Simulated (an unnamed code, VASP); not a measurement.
# LaHg2 in VASP and in the unnamed code

```
La Hg
1.0
     4.95800    0.00000    0.00000
    -2.47900    4.29375    0.00000
     0.00000    0.00000    3.64000
La Hg
1 2
Direct
  0.00000 0.00000 0.00000
  0.25333 0.62667 0.50000
  0.74667 0.37333 0.50000
```

Change from the starting cell: shortest bond scaled by 0.76, PAW files.

Alike in both runs: task electric field gradients; functional LDA; k mesh 7 × 7 × 8; occupations fermi-dirac, width 0.05 eV; no spin polarisation.

|  | VASP | unnamed code |
| --- | --- | --- |
| version | VASP 6.6.1 | unnamed code |
| potentials or method | VASP PAW LDA potentials, release 64 (La, Hg_sv_GW) | PAW with the unnamed code's default frozen-core files, scalar-relativistic |
| plane-wave cutoff (eV) | 410 | 420 |
| valence electrons in the cell | 51 | 51 |

|  | VASP | unnamed code | unnamed code less VASP |
| --- | --- | --- | --- |
| rms of the force components (eV/Å) | 6.091 | 5.963 | -0.1273 |
| size of Vzz on the site where it differs most (V/Å²) | 365.2 | 341.8 | -23.43 |

LDA's correlation is that of Perdew and Zunger in VASP and of Perdew and Wang (1992) in the unnamed code. Atom by atom the forces differ by 0.127 eV/Å (rms over components).

Neither program's run includes spin-orbit coupling.

Cost of the runs:

- unnamed code: 15 s of wall time on 1 thread of an Arm Neoverse V2, started by `dft run input.yaml --threads 1 --pin off --max-ram 3072MiB --backend cpu --events-out ev --progress --plain --runs-dir out`.

Each time is that of a single run on a host shared with other jobs, which can slow it. A time includes anything else that the run computed. The unnamed code was a development build.
